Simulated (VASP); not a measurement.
# NaMg5Cl11 in VASP: further runs, part 2 of 3

VASP 6.6.1. Earlier steps stand in the parts before.

### 3 Single point, PBE

The input, INCAR:

```
  ALGO = Normal
  EDIFF = 1E-6
  ENCUT = 520
  GGA = PE
  GGA_COMPAT = False
  ISIF = 2
  ISMEAR = -1
  LASPH = True
  LCHARG = True
  LELF = True
  LREAL = False
  LVHAR = True
  LWAVE = False
  NBANDS = 61
  NELM = 120
  PREC = Accurate
  SIGMA = 0.0991
```

The input, KPOINTS:

```
k-points
0
Gamma
  3 3 3
```

The input, POSCAR:

```
NaMg5Cl11
1.0
    7.3358240000     -0.1022000000     -0.1754900000
   -0.1022000000      7.4901820000     -0.1860490000
   -0.1754900000     -0.1860490000      8.0546370000
Na Cl Mg
1 11 5
Direct
    0.6498116791      0.9827431594      0.7279942562
    0.6788562544      0.3119851550      0.7711416571
    0.9563567557      0.4616832928      0.1078976290
    0.4335389493      0.1892678966      0.2026826346
    0.8517086077      0.1050375296      0.4512065049
    0.8802030991      0.7342791719      0.7233634646
    0.2033439397      0.3227153271      0.5655860694
    0.6687680900      0.8677423338      0.1534003257
    0.6175088722      0.5685581714      0.4533921623
    0.1894636814      0.7952475143      0.2781686470
    0.0573345901      0.0434338156      0.9693120754
    0.3553306714      0.7650977343      0.8427159184
    0.8884803404      0.4001907513      0.5964342275
    0.3713998891      0.9010676836      0.0664975809
    0.9264483768      0.7500172650      0.0007991386
    0.8408613203      0.1448398563      0.1658020227
    0.3683058700      0.4282097589      0.3723876465
```

Potentials or basis: VASP PAW PBE potentials, release 64 (Na_pv, Cl, Mg).

Command:

```console
$ cat potpaw_PBE.64/Na_pv/POTCAR potpaw_PBE.64/Cl/POTCAR potpaw_PBE.64/Mg/POTCAR > POTCAR
$ mpirun -np 1 vasp_std > vasp.out
```

OUTCAR:

```text
EDIFF = 1E-6
   ENCUT = 520
   GGA = PE
   ISIF = 2
   ISMEAR = -1
   LASPH = True
   LREAL = False
   NELM = 120
   PREC = Accurate

 ion  position               nearest neighbor table
   1  0.650  0.983  0.728-   2 2.48   6 2.55
   2  0.679  0.312  0.771-  13 2.24   1 2.48
   3  0.956  0.462  0.108-  15 2.38  16 2.57
   4  0.434  0.189  0.203-  17 2.28  14 2.40  16 3.04
   5  0.852  0.105  0.451-  16 2.33  13 2.45
   6  0.880  0.734  0.723-  15 2.24   1 2.55  13 2.66
   7  0.203  0.323  0.566-  17 2.18  13 2.42
   8  0.669  0.868  0.153-  14 2.29  16 2.40  15 2.46
   9  0.618  0.569  0.453-  17 2.14  13 2.63
  10  0.189  0.795  0.278-  14 2.37  15 2.89
  11  0.057  0.043  0.969-  15 2.40  16 2.41  14 2.67
  12  0.355  0.765  0.843-  14 2.03
  13  0.888  0.400  0.596-   2 2.24   7 2.42   5 2.45   9 2.63   6 2.66
  14  0.371  0.901  0.066-  12 2.03   8 2.29  10 2.37   4 2.40  11 2.67  15 3.44
  15  0.926  0.750  0.001-   6 2.24   3 2.38  11 2.40   8 2.46  10 2.89  16 3.27  14 3.44
  16  0.841  0.145  0.166-   5 2.33   8 2.40  11 2.41   3 2.57   4 3.04  15 3.27
  17  0.368  0.428  0.372-   9 2.14   7 2.18   4 2.28

  LATTYP: Found a triclinic cell.
 ALAT       =    10.6286676941
 B/A-ratio  =     0.7049979816
 C/A-ratio  =     1.6052271093
 COS(alpha) =     0.0007115926
 COS(beta)  =     0.6092632970
 COS(gamma) =     0.7236132419

  Lattice vectors:

 A1 = (   7.4380240000,  -7.5923820000,   0.0105590000)
 A2 = (   0.1022000000,  -7.4901820000,   0.1860490000)
 A3 = (  14.8471380000,  -0.0183510000,  -8.4056170000)

Analysis of symmetry for initial positions (statically):
=====================================================================
 Subroutine PRICEL returns:
 Original cell was already a primitive cell.

 Routine SETGRP: Setting up the symmetry group for a
 triclinic supercell.

 Subroutine GETGRP returns: Found  1 space group operations
 (whereof  1 operations were pure point group operations)
 out of a pool of  2 trial point group operations.
[... 157 lines left out ...]
  Thomas-Fermi vector in A             =   2.107862
   LORBIT       =      0    0 simple, 1 ext, 2 COOP (PROOUT), +10 PAW based schemes
   GGA     = PE    functional components
   LHFCALC =     F    Hartree Fock is set to
   AEXX    =    0.0000 exact exchange contribution
   IVDW    =     0    specifies the selected vdW correction
   LEPSILON=     F    determine dielectric tensor
   LRPA    =     F    only Hartree local field effects (RPA)
 non-spin polarized calculation
  energy-cutoff  :      520.00
  volume of cell :      442.00
 maximum number of plane-waves:     11919
 NGX is ok and might be reduce to    54

 number of electron      93.9999997 magnetization

 Free energy of the ion-electron system (eV)
  ---------------------------------------------------
  ext. energy  EPLUGINS =         0.00000000
  ---------------------------------------------------
  free energy    TOTEN  =       -55.41823173 eV

  energy without entropy =      -55.41823172  energy(sigma->0) =      -55.41823173

 E-fermi :   1.8272     XC(G=0):  -7.6683

 val. band max:       -0.3364428241   @ k =   0.0000   0.0000   0.0000
 cond. band min:       3.6983419445   @ k =   0.0000   0.0000   0.0000
 fundamental gap:      4.0347847686
 Fermi energy:         1.8271525893

 k-point     1 :       0.0000    0.0000    0.0000
  band No.  band energies     occupation
      1     -22.1167      2.00000
      2     -22.0810      2.00000
      3     -22.0453      2.00000
      4     -15.1285      2.00000
      5     -14.4081      2.00000
      6     -14.2059      2.00000
[... 857 lines left out ...]
     58       7.0364      0.00000
     59       7.3874      0.00000
 [bands above 59 left out]

------------------------ aborting loop because EDIFF is reached ----------------------------------------

  FORCE on cell =-STRESS in cart. coord.  units (eV):
  Direction    XX          YY          ZZ          XY          YZ          ZX
  --------------------------------------------------------------------------------------
  -------------------------------------------------------------------------------------
  Total       10.6996465     10.8387765     15.6192930      4.0477634      7.5906709      2.6197648
  in kB       38.7844616     39.2887851     56.6173724     14.6724775     27.5149357      9.4962171
  external PRESSURE =      44.8968730 kB  Pullay stress =       0.0000000 kB

 VOLUME and BASIS-vectors are now :
 -----------------------------------------------------------------------------
  energy-cutoff  :      520.00
  volume of cell :      442.00
      direct lattice vectors                 reciprocal lattice vectors
     7.335824000 -0.102200000 -0.175490000     0.136416485  0.001936275  0.003016892
    -0.102200000  7.490182000 -0.186049000     0.001936275  0.133612231  0.003128411
    -0.175490000 -0.186049000  8.054637000     0.003016892  0.003128411  0.124290079

 POSITION                                       TOTAL-FORCE (eV/Angst)
 -----------------------------------------------------------------------------------
      4.53871      7.15907      5.56686        -0.435465     -0.353379     -0.470994
      4.81276      2.12398      6.03409        -0.577731     -0.092203      1.192412
      6.94955      3.34028      0.61535        -0.189258     -0.738833      0.355655
      3.12545      1.33563      1.52124         0.367525      0.499479     -0.496021
      6.15807      0.61576      3.46530        -0.107743      0.151099     -0.226246
      6.25503      5.27535      5.53535         0.456457     -0.749505     -0.607947
[... 9 lines left out ...]
      6.12451      0.96809      1.16097         0.087395      1.034095     -0.028890
      2.59271      3.10045      2.85515        -0.827939      0.491409     -0.934153
 -----------------------------------------------------------------------------------
    total drift:                                0.000246      0.000616      0.001361

  FREE ENERGIE OF THE ION-ELECTRON SYSTEM (eV)
  ---------------------------------------------------
  free  energy   TOTEN  =       -55.4182317269 eV

  energy  without entropy=      -55.4182317247  energy(sigma->0) =      -55.41823173
```

OSZICAR:

```text
N       E                     dE             d eps       ncg     rms          rms(c)
DAV:   1     0.716628308395E+03    0.71663E+03   -0.38895E+04  1708   0.131E+03
DAV:   2     0.262760006596E+02   -0.69035E+03   -0.66523E+03  2229   0.260E+02
DAV:   3    -0.563904862539E+02   -0.82666E+02   -0.82145E+02  2064   0.102E+02
DAV:   4    -0.586378554645E+02   -0.22474E+01   -0.22408E+01  2072   0.212E+01
DAV:   5    -0.587140457319E+02   -0.76190E-01   -0.76140E-01  2160   0.367E+00    0.105E+01
DAV:   6    -0.557597966266E+02    0.29542E+01   -0.50354E+00  1955   0.684E+00    0.751E+00
DAV:   7    -0.553853804845E+02    0.37442E+00   -0.19152E+00  2032   0.451E+00    0.459E+00
DAV:   8    -0.554116933845E+02   -0.26313E-01   -0.16450E-01  2016   0.171E+00    0.855E-01
DAV:   9    -0.554162586792E+02   -0.45653E-02   -0.25080E-02  2104   0.552E-01    0.481E-01
DAV:  10    -0.554176267095E+02   -0.13680E-02   -0.29273E-03  1896   0.201E-01    0.170E-01
DAV:  11    -0.554181958997E+02   -0.56919E-03   -0.12838E-03  1952   0.138E-01    0.988E-02
DAV:  12    -0.554182088397E+02   -0.12940E-04   -0.22164E-04  2392   0.661E-02    0.460E-02
DAV:  13    -0.554182232835E+02   -0.14444E-04   -0.90393E-05  1896   0.312E-02    0.121E-02
DAV:  14    -0.554182294725E+02   -0.61889E-05   -0.16036E-05  1896   0.169E-02    0.118E-02
DAV:  15    -0.554182313499E+02   -0.18775E-05   -0.67169E-06  1984   0.121E-02    0.378E-03
DAV:  16    -0.554182317269E+02   -0.37697E-06   -0.29912E-06  1656   0.633E-03
   1 F= -.55418232E+02 E0= -.55418232E+02  d E =-.221764E-08
```

stdout:

```text
POSCAR found type information on POSCAR NaClMg
 POSCAR found :  3 types and      17 ions
 scaLAPACK will be used
 -----------------------------------------------------------------------------
|                                                                             |
|                                                                             |
|     You have a (more or less) 'large supercell' and for larger cells it     |
|     might be more efficient to use real-space projection operators.         |
|     Therefore, try LREAL= Auto in the INCAR file.                           |
|     Mind: For very accurate calculation, you might also keep the            |
|     reciprocal projection scheme (i.e. LREAL=.FALSE.).                      |
|                                                                             |
 -----------------------------------------------------------------------------

 LDA part: xc-table for (Slater+PW92), standard interpolation
 POSCAR, INCAR and KPOINTS ok, starting setup
 FFT: planning ... GRIDC
 FFT: planning ... GRID_SOFT
 FFT: planning ... GRID
 WAVECAR not read
 entering main loop
```

Wall time 11 min (1 thread of Oxide Virtual Turin-like, shared host); peak memory 0.56 GiB.

What came out:

```
Free energy            : -55.4182 eV
Pressure               : 4.5 GPa
Largest force          : 3.761 eV/Å
Band gap on the k mesh : 4.03 eV
```

Forces in eV/Å, atoms in the order of the input:
```
Na  -0.435 -0.353 -0.471
Cl  -0.578 -0.092  1.192
Cl  -0.189 -0.739  0.356
Cl   0.368  0.499 -0.496
Cl  -0.108  0.151 -0.226
Cl   0.456 -0.750 -0.608
Cl  -0.636  0.080  1.181
Cl   1.351 -0.806 -0.309
Cl   1.286  0.609 -0.164
Cl   0.185 -0.501  0.053
Cl  -0.453  0.529  0.190
Cl   0.179 -1.712 -3.343
Mg  -0.081  0.491 -0.402
Mg  -1.137  1.641  3.053
Mg   0.534 -0.573  0.958
Mg   0.087  1.034 -0.029
Mg  -0.828  0.491 -0.934
```

Caveat: the atoms stand as in a frame of molecular dynamics.

[end of part 2 of 3]
